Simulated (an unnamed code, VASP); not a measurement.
# Two plane-wave programs on BP

POSCAR

```
BP
1.0
    0.0000000000      2.1775830422      2.1775830422
    2.1775830422      0.0000000000      2.1775830422
    2.1775830422      2.1775830422      0.0000000000
B P
1 1
Direct
    0.0000000000      0.0000000000      0.0000000000
    0.2500000000      0.2500000000      0.2500000000
```

Contents of INCAR.step1:

```
SYSTEM = BP
  PREC = Accurate
  ENCUT = 520
  EDIFF = 1E-5
  ISMEAR = 0
  SIGMA = 0.01
  LREAL = .False.
  LASPH = .True.
  NELM = 100
  ALGO = Normal
  ISIF = 2
  LWAVE = .True.
  LCHARG = .False.
  NBANDS = 11
  GGA = PE
```

The input INCAR.step2:

```
SYSTEM = BP
  PREC = Accurate
  ENCUT = 520
  EDIFF = 1E-7
  ISMEAR = 0
  SIGMA = 0.01
  LREAL = .False.
  LASPH = .True.
  NELM = 100
  ALGO = Normal
  ISIF = 2
  LWAVE = .False.
  LCHARG = .False.
  GGA = PE
  LHFCALC = .True.
  HFSCREEN = 0.2079
  PRECFOCK = Normal
  NBANDS = 11
  ISTART = 1
```

KPOINTS

```
Automatic mesh
0
Gamma
  6 6 6
  0 0 0
```

Input for the unnamed code:

```yaml
crystal:
  lattice:
    - [0.0, 2.1775830422, 2.1775830422]
    - [2.1775830422, 0.0, 2.1775830422]
    - [2.1775830422, 2.1775830422, 0.0]
  atoms:
    - { symbol: B, position: [0.0, 0.0, 0.0] }
    - { symbol: P, position: [0.25, 0.25, 0.25] }
kpoints:
  mp_grid: { grid: [6, 6, 6] }
  band_path:
    path:
      - [0.0, 0.0, 0.0]
      - [-0.5, -0.5, 0.0]
      - [-0.375, -0.375, 0.25]
      - [-0.375, 0.0, 0.375]
      - [0.0, 0.0, 0.5]
      - [-0.5, -0.25, 0.25]
      - [0.0, 0.434896, 0.434896]
    npoints: 1
hamiltonian:
  xc: hse06
scf:
  occupations: { method: fixed }
  n_extra_bands: 4
output:
  forces: true
  stress: true
  eigenvalues: true
```

Change from the starting cell: hydrostatic strain -4.0%.

Alike in both runs: task single point; functional HSE06; k mesh 6 × 6 × 6; no spin polarisation.

|  | VASP | unnamed code |
| --- | --- | --- |
| version | VASP 6.6.1 | unnamed code |
| potentials or method | VASP PAW PBE potentials, release 64 (B, P) | plane waves, PAW |
| plane-wave cutoff (eV) | 520 | 420 |
| occupations | gaussian, width 0.01 eV | fixed |
| valence electrons in the cell | 8 | 8 |

```tsv
	VASP	unnamed code	unnamed code less VASP
gap on the k mesh at the Fermi level (eV)	1.80	1.81	+0.007
pressure (GPa)	23.9	24.7	+0.83
```

The unnamed code's warnings: stress exchange threshold loose, stress scf threshold loose.

Cost of the runs:

- unnamed code: 64 s of wall time on 1 NVIDIA H100 GPU, with 2 threads of an AMD EPYC 7R13 (Zen 3).

Each run was timed once on a shared host, so it is rough. A time includes anything else that the run computed. The unnamed code was a development build. These times show the scale of the cost.
